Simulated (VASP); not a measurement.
# Al3P2 (P4/mmm) in VASP: single point with PBE

Aim: the single point of Al3P2 with PBE.

All numbers are computed with VASP 6.6.1; they aren't measurements. Logs are shortened: lines on timing, memory, paths and dates and some standing lists are left out, and cuts for length are marked.

### Step 1. The cell of the first run

The structure is tetragonal, space group P4/mmm (No. 123). The conventional cell has a = 3.430 Å, b = 3.430 Å, c = 7.246 Å, α = 90.00°, β = 90.00°, γ = 90.00°. Within 3.8 Å of Al (site symmetry 4/mmm) lie 12 Al at 2.87 to 3.43 Å. Al (site symmetry 4mm) has 4 P at 2.70 Å and 9 Al at 2.87 to 3.43 Å within 3.6 Å. P (site symmetry mmm) has 4 P at 2.43 Å and 4 Al at 2.70 Å within 3.2 Å.

### Step 2. Single point, PBE

INCAR

```
ALGO = Normal
EDIFF = 1E-6
ENCUT = 500
GGA = PE
GGA_COMPAT = F
ISIF = 2
ISMEAR = 0
LASPH = T
LCHARG = F
LREAL = F
LWAVE = F
NBANDS = 18
NELM = 120
PREC = Accurate
SIGMA = 0.1
```

KPOINTS

```
k-points
0
Gamma
  12 12 6
```

POSCAR

```
Al3P2
1.0
    3.4303295987      0.0000000000      0.0000000000
    0.0000000000      3.4303295987      0.0000000000
    0.0000000000      0.0000000000      7.2464659989
Al P
3 2
Direct
    0.5000000000      0.5000000000      0.0000000000
    0.0000000000      0.0000000000      0.2118708538
    0.0000000000      0.0000000000      0.7881291462
    0.0000000000      0.5000000000      0.5000000000
    0.5000000000      0.0000000000      0.5000000000
```

Potentials or basis: VASP PAW PBE potentials, release 64 (Al, P).

The run is started by

```
$ cat potpaw_PBE.64/Al/POTCAR potpaw_PBE.64/P/POTCAR > POTCAR
$ mpirun -np 1 vasp_std > vasp.out
```

OUTCAR:

```text
EDIFF = 1E-6
   ENCUT = 500
   GGA = PE
   ISIF = 2
   ISMEAR = 0
   LASPH = T
   LREAL = F
   NELM = 120
   PREC = Accurate

 ion  position               nearest neighbor table
   1  0.500  0.500  0.000-   2 2.87   3 2.87   2 2.87   3 2.87   2 2.87   3 2.87   2 2.87   3 2.87

   2  0.000  0.000  0.212-   4 2.70   5 2.70   4 2.70   5 2.70   1 2.87   1 2.87   1 2.87   1 2.87
                             3 3.07
   3  0.000  0.000  0.788-   4 2.70   5 2.70   4 2.70   5 2.70   1 2.87   1 2.87   1 2.87   1 2.87
                             2 3.07
   4  0.000  0.500  0.500-   5 2.43   5 2.43   5 2.43   5 2.43   3 2.70   3 2.70   2 2.70   2 2.70

   5  0.500  0.000  0.500-   4 2.43   4 2.43   4 2.43   4 2.43   2 2.70   3 2.70   2 2.70   3 2.70

  LATTYP: Found a simple tetragonal cell.
 ALAT       =     3.4303295987
 C/A-ratio  =     2.1124693096

  Lattice vectors:

 A1 = (   3.4303295987,   0.0000000000,   0.0000000000)
 A2 = (   0.0000000000,   3.4303295987,   0.0000000000)
 A3 = (   0.0000000000,   0.0000000000,   7.2464659989)

Analysis of symmetry for initial positions (statically):
=====================================================================
 Subroutine PRICEL returns:
 Original cell was already a primitive cell.

 Routine SETGRP: Setting up the symmetry group for a
 simple tetragonal supercell.

 Subroutine GETGRP returns: Found 16 space group operations
 (whereof 16 operations were pure point group operations)
 out of a pool of 16 trial point group operations.

The static configuration has the point symmetry D_4h.

Analysis of symmetry for dynamics (positions and initial velocities):
=====================================================================
 Subroutine PRICEL returns:
 Original cell was already a primitive cell.

 Routine SETGRP: Setting up the symmetry group for a
 simple tetragonal supercell.

 Subroutine GETGRP returns: Found 16 space group operations
 (whereof 16 operations were pure point group operations)
 out of a pool of 16 trial point group operations.

The dynamic configuration has the point symmetry D_4h.

 Subroutine INISYM returns: Found 16 space group operations
 (whereof 16 operations are pure point group operations),
 and found     1 'primitive' translations

----------------------------------------------------------------------------------------

                                     Primitive cell

  volume of cell :      85.2703

  direct lattice vectors                    reciprocal lattice vectors
     3.430329599  0.000000000  0.000000000     0.291517177  0.000000000  0.000000000
     0.000000000  3.430329599  0.000000000     0.000000000  0.291517177  0.000000000
     0.000000000  0.000000000  7.246465999     0.000000000  0.000000000  0.137998302

  length of vectors
     3.430329599  3.430329599  7.246465999     0.291517177  0.291517177  0.137998302

  position of ions in fractional coordinates (direct lattice)
     0.500000000  0.500000000  0.000000000
     0.000000000  0.000000000  0.211870854
     0.000000000  0.000000000  0.788129146
     0.000000000  0.500000000  0.500000000
     0.500000000  0.000000000  0.500000000

  ion indices of the primitive-cell ions
   primitive index   ion index
                 1           1
                 2           2
                 3           3
                 4           4
                 5           5

----------------------------------------------------------------------------------------

 KPOINTS: k-points

Automatic generation of k-mesh.
 Grid dimensions read from file:
 generate k-points for:   12   12    6

 Generating k-lattice:

  Cartesian coordinates                     Fractional coordinates (reciprocal lattice)
     0.024293098  0.000000000  0.000000000     0.083333333  0.000000000  0.000000000
     0.000000000  0.024293098  0.000000000     0.000000000  0.083333333  0.000000000
     0.000000000  0.000000000  0.022999717     0.000000000  0.000000000  0.166666667

  Length of vectors
     0.024293098  0.024293098  0.022999717

  Shift w.r.t. Gamma in fractional coordinates (k-lattice)
     0.000000000  0.000000000  0.000000000

 Subroutine IBZKPT returns following result:
 ===========================================

 Found    112 irreducible k-points:

 Following reciprocal coordinates:
            Coordinates               Weight
  0.000000  0.000000  0.000000      1.000000
  0.083333  0.000000  0.000000      4.000000
  0.166667  0.000000  0.000000      4.000000
  0.250000  0.000000  0.000000      4.000000
  0.333333  0.000000  0.000000      4.000000
  0.416667  0.000000  0.000000      4.000000
[... 16 lines left out ...]
  0.333333  0.333333  0.000000      4.000000
  0.416667  0.333333  0.000000      8.000000
 [... further k-points ...]
   k-points           NKPTS =    112   k-points in BZ     NKDIM =    112   number of bands    NBANDS=     18
   number of dos      NEDOS =    301   number of ions     NIONS =      5
   total plane-waves  NPLWV =  42336
   dimension x,y,z NGX =    28 NGY =   28 NGZ =   54
   dimension x,y,z NGXF=    56 NGYF=   56 NGZF=  108
   ions per type =               3   2
   NGX,Y,Z   is equivalent  to a cutoff of  13.57, 13.57, 12.39 a.u.
   NGXF,Y,Z  is equivalent  to a cutoff of  27.14, 27.14, 24.78 a.u.
 SYSTEM =  unknown system
   PREC   = accura    normal or accurate (medium, high low for compatibility)
   ISTART =      0    job   : 0-new  1-cont  2-samecut
   ICHARG =      2    charge: 1-file 2-atom 10-const
   ISPIN  =      1    spin polarized calculation?
   LNONCOLLINEAR =      F non collinear calculations
   LSORBIT =      F    spin-orbit coupling
   LASPH  =      T    aspherical Exc in radial PAW
   ENCUT  =  500.0 eV  36.75 Ry    6.06 a.u.   6.25  6.25 13.21*2*pi/ulx,y,z
   NELM   =    120;   NELMIN=  2; NELMDL= -5     # of ELM steps
   EDIFF  = 0.1E-05   stopping-criterion for ELM
   LREAL  =      F    real-space projection
   EDIFFG = 0.1E-04   stopping-criterion for IOM
   NSW    =      0    number of steps for IOM
   IBRION =     -1    ionic relax: 0-MD 1-quasi-New 2-CG
   NFREE  =      0    steps in history (QN), initial steepest desc. (CG)
   ISIF   =      2    stress and relaxation
   ISYM   =      2    0-nonsym 1-usesym 2-fastsym
   POTIM  = 0.5000    time-step for ionic-motion
   TEBEG  =    0.0;   TEEND  =   0.0 temperature during run
   PSTRESS=    0.0 pullay stress
   NELECT =      19.0000    total number of electrons
   NUPDOWN=      -1.0000    fix difference up-down
   EMIN   =  10.00;   EMAX   =-10.00  energy-range for DOS
   EFERMI =   0.00;   METHOD = LEGACY
   ISMEAR =     0;   SIGMA  =   0.10  broadening in eV -4-tet -1-fermi 0-gaus
   EFERMI_NEDOS =   21; number of points for ismear=-14 and -15
   IALGO  =     38    algorithm
   IMIX   =      4    mixing-type and parameters
     AMIX     =   0.40;   BMIX     =  1.00
     AMIX_MAG =   1.60;   BMIX_MAG =  1.00
  volume/ion in A,a.u.               =      17.05       115.09
  Fermi-wavevector in a.u.,A,eV,Ry     =   0.992491  1.875537 13.402269  0.985039
  Thomas-Fermi vector in A             =   2.124307
   LORBIT       =      0    0 simple, 1 ext, 2 COOP (PROOUT), +10 PAW based schemes
   GGA     = PE    functional components
   LHFCALC =     F    Hartree Fock is set to
   AEXX    =    0.0000 exact exchange contribution
   IVDW    =     0    specifies the selected vdW correction
   LEPSILON=     F    determine dielectric tensor
   LRPA    =     F    only Hartree local field effects (RPA)
 non-spin polarized calculation
 Gauss-broadening in eV      SIGMA  =   0.10
  energy-cutoff  :      500.00
  volume of cell :       85.27
 maximum number of plane-waves:      2188
 NGX is ok and might be reduce to    28

 number of electron      18.9999999 magnetization

 Free energy of the ion-electron system (eV)
  ---------------------------------------------------
  ext. energy  EPLUGINS =         0.00000000
  ---------------------------------------------------
  free energy    TOTEN  =       -21.06489942 eV

  energy without entropy =      -21.05241378  energy(sigma->0) =      -21.05865660

 E-fermi :   7.7080     XC(G=0): -10.2335

 val. band max:        7.7061212147   @ k =   0.4167   0.4167   0.3333
 cond. band min:       7.7111763527   @ k =   0.4167   0.3333   0.1667
 fundamental gap:      0.0050551380
 Fermi energy:         7.7079983845

 k-point     1 :       0.0000    0.0000    0.0000
  band No.  band energies     occupation
      1      -7.6318      2.00000
      2      -1.2579      2.00000
      3      -0.7525      2.00000
      4       2.8103      2.00000
      5       3.2596      2.00000
      6       3.2596      2.00000
[... 10 lines left out ...]
     17      13.7833      0.00000
     18      13.7834      0.00000

 k-point     2 :       0.0833    0.0000    0.0000
  band No.  band energies     occupation
      1      -7.5499      2.00000
      2      -1.1716      2.00000
      3      -0.6711      2.00000
      4       1.6377      2.00000
      5       3.3371      2.00000
      6       4.2107      2.00000
[... 10 lines left out ...]
     17      13.1680      0.00000
     18      13.4625      0.00000

 k-point     3 :       0.1667    0.0000    0.0000
  band No.  band energies     occupation
      1      -7.3046      2.00000
      2      -0.9135      2.00000
      3      -0.4277      2.00000
      4       0.2099      2.00000
      5       3.5692      2.00000
      6       5.0603      2.00000
[... 10 lines left out ...]
     17      12.5167      0.00000
     18      14.3080      0.00000

 k-point     4 :       0.2500    0.0000    0.0000
  band No.  band energies     occupation
      1      -6.8975      2.00000
      2      -1.1833      2.00000
      3      -0.4794      2.00000
      4      -0.0255      2.00000
      5       3.9549      2.00000
      6       5.5803      2.00000
[... 375 lines left out ...]
      4       2.4379      2.00000
      5       2.4665      2.00000
      6       2.6990      2.00000
[... 10 lines left out ...]
     17      12.6052      0.00000
     18      13.5681      0.00000

 k-point    23 :       0.3333    0.3333    0.0000
  band No.  band energies     occupation
      1      -5.0689      2.00000
      2      -2.0884      2.00000
      3       0.0901      2.00000
      4       1.4852      2.00000
      5       1.7914      2.00000
      6       3.1772      2.00000
[... 10 lines left out ...]
     17      13.4468      0.00000
     18      13.9273      0.00000

 k-point    24 :       0.4167    0.3333    0.0000
  band No.  band energies     occupation
      1      -4.3857      2.00000
      2      -2.6907      2.00000
      3       0.1586      2.00000
      4       2.0799      2.00000
      5       2.2794      2.00000
      6       2.4586      2.00000
[... 10 lines left out ...]
     17      13.4085      0.00000
     18      13.8360      0.00000

 [... further k-points ...]

------------------------ aborting loop because EDIFF is reached ----------------------------------------

  FORCE on cell =-STRESS in cart. coord.  units (eV):
  Direction    XX          YY          ZZ          XY          YZ          ZX
  --------------------------------------------------------------------------------------
  -------------------------------------------------------------------------------------
  Total       -0.0786823     -0.0786823     -0.0208715      0.0000000      0.0000000     -0.0000000
  in kB       -1.4783914     -1.4783914     -0.3921630      0.0000000      0.0000000     -0.0000000
  external PRESSURE =      -1.1163153 kB  Pullay stress =       0.0000000 kB

 VOLUME and BASIS-vectors are now :
 -----------------------------------------------------------------------------
  energy-cutoff  :      500.00
  volume of cell :       85.27
      direct lattice vectors                 reciprocal lattice vectors
     3.430329599  0.000000000  0.000000000     0.291517177  0.000000000  0.000000000
     0.000000000  3.430329599  0.000000000     0.000000000  0.291517177  0.000000000
     0.000000000  0.000000000  7.246465999     0.000000000  0.000000000  0.137998302

 POSITION                                       TOTAL-FORCE (eV/Angst)
 -----------------------------------------------------------------------------------
      1.71516      1.71516      0.00000        -0.000000      0.000000      0.000000
      0.00000      0.00000      1.53531        -0.000000      0.000000      0.004728
      0.00000      0.00000      5.71115         0.000000     -0.000000     -0.004728
      0.00000      1.71516      3.62323        -0.000000      0.000000      0.000000
      1.71516      0.00000      3.62323        -0.000000      0.000000      0.000000
 -----------------------------------------------------------------------------------
    total drift:                               -0.000000     -0.000000      0.000000

  FREE ENERGIE OF THE ION-ELECTRON SYSTEM (eV)
  ---------------------------------------------------
  free  energy   TOTEN  =       -21.0648994157 eV

  energy  without entropy=      -21.0524137812  energy(sigma->0) =      -21.05865660
```

Run time: 3.6 min. Hardware: 1 thread of Intel Xeon (Emerald Rapids), shared host; peak memory 0.27 GiB.

What came out:

| Quantity | Value |
| --- | --- |
| Free energy | -21.0649 eV |
| Pressure | -0.1 GPa |
| Largest force | 0.005 eV/Å |
| Band gap on the k mesh | zero (an odd number of electrons rules out a gap without spin polarisation) |

Forces in eV/Å, atoms in the order of the input:
```
Al   0.000  0.000  0.000
Al   0.000  0.000  0.005
Al   0.000  0.000 -0.005
P    0.000  0.000  0.000
P    0.000  0.000  0.000
```

Stress tensor (GPa, compression positive):
```
-0.15  0.00  0.00
 0.00 -0.15  0.00
 0.00  0.00 -0.04
```
